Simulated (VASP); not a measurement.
# FeGe: relaxation of cell and atoms with PBE

FeGe:

```xyz
2
Lattice="2.8985 0.0000 0.0000 0.0000 2.8985 0.0000 0.0000 0.0000 2.8985" Properties=species:S:1:pos:R:3 pbc="T T T"
Fe    0.0000    0.0000    0.0000
Ge    1.4492    1.4492    1.4492
```

The cell was generated, and may not be a known phase.

* Program: VASP 6.6.1
* Task: relaxation of cell and atoms
* Functional: PBE
* Potentials or basis: VASP PAW PBE potentials, release 64 (Fe, Ge_d)
* Cutoff: 600 eV
* k mesh: 20 × 20 × 20
* Occupations: gaussian, width 0.1 eV
* Spin: no spin polarisation
* Dipole correction: no
* Further INCAR settings: ALGO = Normal; EDIFF = 1e-06; IBRION = 2; EDIFFG = -0.01; NSW = 100; ISIF = 3

```yaml
Relaxed_volume: 12.13 Å³/atom
Relaxed_cell: a = 2.895 Å, b = 2.895 Å, c = 2.895 Å, α = 90.00°, β = 90.00°, γ = 90.00°
Space_group_after_relaxing_to_0.1_Å: Pm-3m (No. 221)
Energy_gained_by_relaxing: 0.1 meV/atom
Ionic_steps: 3
Pressure_after_relaxing: 0.0 GPa
Band_gap_on_the_k_mesh: zero (bands 11 and 12 overlap by 0.45 eV)
```

The path:
```
step  energy change (eV)  largest force (eV/Å)  pressure (GPa)  volume (Å³)
   1              0.0000                0.0000           -0.69        24.35
   2              0.0000                0.0000            0.75        24.17
   3             -0.0002                0.0000            0.02        24.26
```

Final structure:
```
CELL_PARAMETERS angstrom
2.89492 0.00000 0.00000
0.00000 2.89492 0.00000
0.00000 0.00000 2.89492
ATOMIC_POSITIONS crystal
Fe 0.00000 0.00000 0.00000
Ge 0.50000 0.50000 0.50000
```

Levels at points of the mesh, in eV from the Fermi level:
| k point | band 7 | band 8 | band 9 | band 10 | band 11 | band 12 | band 13 | band 14 | band 15 |
| --- | --- | --- | --- | --- | --- | --- | --- | --- | --- |
| (0.00, 0.00, 0.00) | -2.73 | -2.73 | -0.48 | -0.48 | -0.48 | 3.04 | 3.04 | 3.04 | 9.72 |
| (0.50, 0.00, 0.00) | -7.92 | -2.26 | -1.89 | -1.89 | -0.42 | 0.40 | 8.01 | 8.01 | 9.38 |
| (0.50, 0.50, 0.00) | -4.64 | -4.64 | -2.75 | -1.15 | -1.15 | 0.16 | 1.46 | 3.02 | 7.87 |
| (0.50, 0.50, 0.50) | -5.12 | -5.12 | -3.68 | 0.21 | 0.21 | 2.86 | 2.86 | 2.86 | 3.95 |

Run time: 3.7 min on 1 thread of Intel Xeon 8259CL, on a shared host, peak memory 0.27 GiB.

Caveat: the run has no spin polarisation. Spin polarisation is off, so any magnetic state and its effect on volume and gap are missing.
